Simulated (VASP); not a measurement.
## Ta5C: single point with PBE

Ta5C:

```
Ta C
1.0
     2.95076    0.00000    0.00000
    -1.47538    2.55543    0.00000
     0.00000    0.00000   13.11336
Ta C
5 1
Direct
  0.33333 0.66667 0.60976
  0.00000 0.00000 0.80599
  0.33333 0.66667 0.00000
  0.00000 0.00000 0.19401
  0.33333 0.66667 0.39024
  0.00000 0.00000 0.50000
```

The cell was generated, and may not be a known phase.

```json
{
  "Program": "VASP 6.6.1",
  "Task": "single point",
  "Functional": "PBE",
  "Potentials or basis": "VASP PAW PBE potentials, release 64 (Ta_pv, C)",
  "Cutoff": "520 eV",
  "k mesh": "12 × 12 × 4",
  "Occupations": "gaussian, width 0.1 eV",
  "Spin": "no spin polarisation",
  "Dipole correction": "no",
  "Further INCAR settings": "ALGO = Normal; EDIFF = 1e-06; NBANDS = 38"
}
```

```
Pressure               : 0.2 GPa
Largest force          : 0.031 eV/Å
Band gap on the k mesh : zero (an odd number of electrons rules out a gap without spin polarisation)
```

Forces in eV/Å, atoms in the order of the input:
```
Ta   0.000  0.000  0.031
Ta   0.000  0.000  0.004
Ta   0.000  0.000  0.000
Ta   0.000  0.000 -0.004
Ta   0.000  0.000 -0.031
C    0.000  0.000  0.000
```

Stress tensor (GPa, compression positive):
```
0.15 0.00 0.00
0.00 0.15 0.00
0.00 0.00 0.25
```

Levels at points of the mesh, in eV from the Fermi level:
```
           k point  band 28  band 29  band 30  band 31  band 32  band 33
(0.00, 0.00, 0.00)     0.50     0.50     0.59     0.59     0.95     0.95
(0.50, 0.00, 0.00)    -0.84     0.45     0.92     1.05     1.19     1.30
(0.00, 0.00, 0.50)     0.51     0.51     0.70     0.70     0.73     0.73
(0.50, 0.00, 0.50)    -0.14     0.37     0.71     0.96     1.06     1.49
```

It took 6.3 min on 1 thread of Intel(R) Xeon(R) Platinum 8488C (Sapphire Rapids), with other jobs on the host, peak memory 0.33 GiB.

Caveat: spin-orbit coupling is left out, which moves the levels of the heavy elements.
